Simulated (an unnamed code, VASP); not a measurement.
# Two plane-wave programs on BN

The input INCAR:

```
SYSTEM = BN
PREC = Accurate
ENCUT = 600
EDIFF = 1E-6
ISMEAR = 0
SIGMA = 0.02
LREAL = .False.
LASPH = .True.
NELM = 100
ALGO = Normal
ISIF = 3
LWAVE = .False.
LCHARG = .False.
GGA = PE
IBRION = 2
NSW = 65
EDIFFG = -0.01
```

The input KPOINTS:

```
regular mesh
0
Gamma
  12 12 2
  0 0 0
```

Contents of POSCAR:

```
BN
1.0
    2.5545319511      0.0000000000      0.0000000000
   -1.2772659756      2.2122895644      0.0000000000
    0.0000000000      0.0000000000     14.7859434738
B N
7 7
Direct
    0.0000000000      0.0000000000      0.0000000000
    0.3333333333      0.6666666667      0.1428571429
    0.6666666667      0.3333333333      0.2857142857
    0.0000000000      0.0000000000      0.4285714286
    0.3333333333      0.6666666667      0.5714285714
    0.6666666667      0.3333333333      0.7142857143
    0.3333333333      0.6666666667      0.8571428571
    0.0000000000      0.0000000000      0.1071428571
    0.3333333333      0.6666666667      0.2500000000
    0.6666666667      0.3333333333      0.3928571429
    0.0000000000      0.0000000000      0.5357142857
    0.3333333333      0.6666666667      0.6785714286
    0.6666666667      0.3333333333      0.8214285714
    0.3333333333      0.6666666667      0.9642857143
```

Input for the unnamed code:

```yaml
crystal:
  lattice:
    - [2.5545319511, 0.0, 0.0]
    - [-1.2772659756, 2.2122895644, 0.0]
    - [0.0, 0.0, 14.7859434738]
  atoms:
    - { symbol: B, position: [0.0, 0.0, 0.0] }
    - { symbol: "N", position: [0.0, 0.0, 0.1071428571] }
    - { symbol: B, position: [0.3333333333, 0.6666666667, 0.1428571429] }
    - { symbol: "N", position: [0.3333333333, 0.6666666667, 0.25] }
    - { symbol: B, position: [0.6666666667, 0.3333333333, 0.2857142857] }
    - { symbol: "N", position: [0.6666666667, 0.3333333333, 0.3928571429] }
    - { symbol: B, position: [0.0, 0.0, 0.4285714286] }
    - { symbol: "N", position: [0.0, 0.0, 0.5357142857] }
    - { symbol: B, position: [0.3333333333, 0.6666666667, 0.5714285714] }
    - { symbol: "N", position: [0.3333333333, 0.6666666667, 0.6785714286] }
    - { symbol: B, position: [0.6666666667, 0.3333333333, 0.7142857143] }
    - { symbol: "N", position: [0.6666666667, 0.3333333333, 0.8214285714] }
    - { symbol: B, position: [0.3333333333, 0.6666666667, 0.8571428571] }
    - { symbol: "N", position: [0.3333333333, 0.6666666667, 0.9642857143] }
basis:
  ecutwfc: 420
kpoints:
  mp_grid: { grid: [12, 12, 2] }
hamiltonian:
  xc: pbe
scf:
  occupations: { method: gaussian, width: 0.02 }
output:
  forces: true
  stress: true
  eigenvalues: true
  populations: true
relax:
  adjacent_minimum: "off"
  f_tol: 0.01
  max_steps: 45
  cell: { stress_tol: 0.05 }
```

Alike in both runs: task relaxation of cell and atoms; functional PBE; k mesh 12 × 12 × 2; occupations gaussian, width 0.02 eV; no spin polarisation.

|  | VASP | unnamed code |
| --- | --- | --- |
| version | VASP 6.6.1 | unnamed code |
| potentials or method | VASP PAW PBE potentials, release 64 (B, N) | scalar-relativistic, plane waves, PAW |
| plane-wave cutoff (eV) | 600 | 420 |
| valence electrons in the cell | 56 | 56 |

|  | VASP | unnamed code | unnamed code less VASP |
| --- | --- | --- | --- |
| gap on the k mesh at the Fermi level, each at its own relaxed structure (eV) | 4.83 | 4.84 | +0.011 |
| relaxed volume (Å³/atom) | 5.96 | 5.96 | +0.001 |

How long it took:

- unnamed code: 216 s of wall time on 1 thread of an Arm Neoverse N1, started by `dft run input.yaml --threads 1 --pin off --max-ram 2560MiB --backend cpu --events-out ev --progress --plain --runs-dir out`.

Each time is that of a single run on a host shared with other jobs, which can slow it. The unnamed code's time covers its whole relaxation, of 8 steps. The unnamed code was a development build.
